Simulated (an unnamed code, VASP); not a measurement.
## Two plane-wave programs on Zr2C

```
Zr C
1.0
    -1.63534   -2.91145   -0.05884
    -0.08056    1.87783   -5.42820
     5.01108   -2.97210    0.01930
Zr C
4 2
Direct
  0.62315 0.22417 0.86665
  0.12874 0.25034 0.36946
  0.94405 0.77927 0.58773
  0.33940 0.75763 0.15022
  0.99244 0.01554 0.01373
  0.47222 0.97305 0.51221
```

Change from the starting cell: cell x2, atoms moved at random (sigma 0.1 Å) and cell strained at random (1.5 %), then relaxed without symmetry.

Alike in both runs: task relaxation of cell and atoms; functional PBE; k mesh 6 × 6 × 4; occupations gaussian, width 0.2 eV; no spin polarisation.

```csv
,VASP,unnamed code
version,VASP 6.6.1,unnamed code
potentials or method,"VASP PAW PBE potentials, release 64 (Zr_sv, C), cutoff 600 eV","scalar-relativistic, plane waves, PAW"
valence electrons in the cell,56,56
```

```csv
,VASP,unnamed code,unnamed code less VASP
"gap on the k mesh at the Fermi level, each at its own relaxed structure (eV)",none,none,-
relaxed volume (Å³/atom),17.31,17.28,-0.032
relaxed length of the cell vector where the two differ most in proportion (Å),3.339,3.336,-0.0027
```

A gap of «none» marks a metal or a gap that the smearing closes.

Cost of the runs:

- unnamed code: 58 s of wall time on 1 thread of an Intel Xeon 6975P-C (Granite Rapids), started by `dft run input.yaml --threads 1 --pin off --max-ram 2048MiB --backend cpu --events-out ev --progress --plain --runs-dir out`.

Each run was timed once on a shared host, so it is rough. The unnamed code's time covers its whole relaxation, of 5 steps. The unnamed code was a development build.
